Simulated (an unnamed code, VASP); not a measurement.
**B3N2 in VASP and in the unnamed code**

Contents of INCAR:

```
SYSTEM = B3N2
PREC = Accurate ; ENCUT = 600
EDIFF = 1E-7 ; ISMEAR = 0
SIGMA = 0.1 ; LREAL = .False.
LASPH = .True. ; NELM = 80
ALGO = Normal ; ISIF = 3
LWAVE = .False. ; LCHARG = .False.
GGA = PE ; IBRION = 2
NSW = 100 ; EDIFFG = -0.01
```

The input KPOINTS:

```
regular mesh
0
Gamma
  6 6 14
  0 0 0
```

POSCAR

```
B3N2
1.0
    7.1105957939      0.0000000000      0.0000000000
    0.0000000000      7.1105957939      0.0000000000
    0.0000000000      0.0000000000      2.6474525892
B N
6 4
Direct
    0.0000000000      0.0000000000      0.0000000000
    0.5000000000      0.5000000000      0.0000000000
    0.2528261494      0.7528261494      0.5000000000
    0.2471738506      0.2528261494      0.5000000000
    0.7471738506      0.2471738506      0.5000000000
    0.7528261494      0.7471738506      0.5000000000
    0.2518096433      0.7518096433      0.0000000000
    0.2481903567      0.2518096433      0.0000000000
    0.7481903567      0.2481903567      0.0000000000
    0.7518096433      0.7481903567      0.0000000000
```

Input for the unnamed code:

```yaml
crystal:
  lattice:
    - [7.1105957939, 0.0, 0.0]
    - [0.0, 7.1105957939, 0.0]
    - [0.0, 0.0, 2.6474525892]
  atoms:
    - { symbol: B, position: [0.0, 0.0, 0.0] }
    - { symbol: B, position: [0.5, 0.5, 0.0] }
    - { symbol: B, position: [0.2528261494, 0.7528261494, 0.5] }
    - { symbol: B, position: [0.2471738506, 0.2528261494, 0.5] }
    - { symbol: B, position: [0.7471738506, 0.2471738506, 0.5] }
    - { symbol: B, position: [0.7528261494, 0.7471738506, 0.5] }
    - { symbol: "N", position: [0.2518096433, 0.7518096433, 0.0] }
    - { symbol: "N", position: [0.2481903567, 0.2518096433, 0.0] }
    - { symbol: "N", position: [0.7481903567, 0.2481903567, 0.0] }
    - { symbol: "N", position: [0.7518096433, 0.7481903567, 0.0] }
basis:
  ecutwfc: 420
kpoints:
  mp_grid: { grid: [6, 6, 14] }
hamiltonian:
  xc: pbe
scf:
  occupations: { method: gaussian, width: 0.1 }
output:
  forces: true
  stress: true
  eigenvalues: true
relax:
  adjacent_minimum: "off"
  f_tol: 0.01
  max_steps: 80
  cell: { stress_tol: 0.05 }
```

Alike in both runs: task relaxation of cell and atoms; functional PBE; k mesh 6 × 6 × 14; occupations gaussian, width 0.1 eV; no spin polarisation.

|  | VASP | unnamed code |
| --- | --- | --- |
| version | VASP 6.6.1 | unnamed code |
| potentials or method | VASP PAW PBE potentials, release 64 (B, N), cutoff 600 eV | scalar-relativistic, plane waves, PAW |
| valence electrons in the cell | 38 | 38 |

|  | VASP | unnamed code | unnamed code less VASP |
| --- | --- | --- | --- |
| gap on the k mesh at the Fermi level, each at its own relaxed structure (eV) | none | none | - |
| relaxed volume (Å³/atom) | 15.76 | 15.85 | +0.086 |
| relaxed length of the cell vector where the two differ most in proportion (Å) | 7.752 | 7.770 | +0.0186 |

A gap of «none» marks a metal or a gap that the smearing closes.

Noted on VASP's run: the volume moved by over 15 %.

Run times:

|  | VASP | unnamed code |
| --- | --- | --- |
| wall time | not given | 268 s |
| run on | 1 core | 1 thread |
| processor | Intel Xeon Platinum 8259CL (Skylake/Cascade Lake) | Arm Neoverse V1 |
| launch command | `mpirun -np 1 vasp_std > vasp.out` | `dft run input.yaml --threads 1 --pin off --max-ram 2560MiB --backend cpu --events-out ev --progress --plain --runs-dir out` |

Each time is that of a single run on a host shared with other jobs, which can slow it. The unnamed code's time covers its whole relaxation, of 12 steps. The unnamed code was a development build.
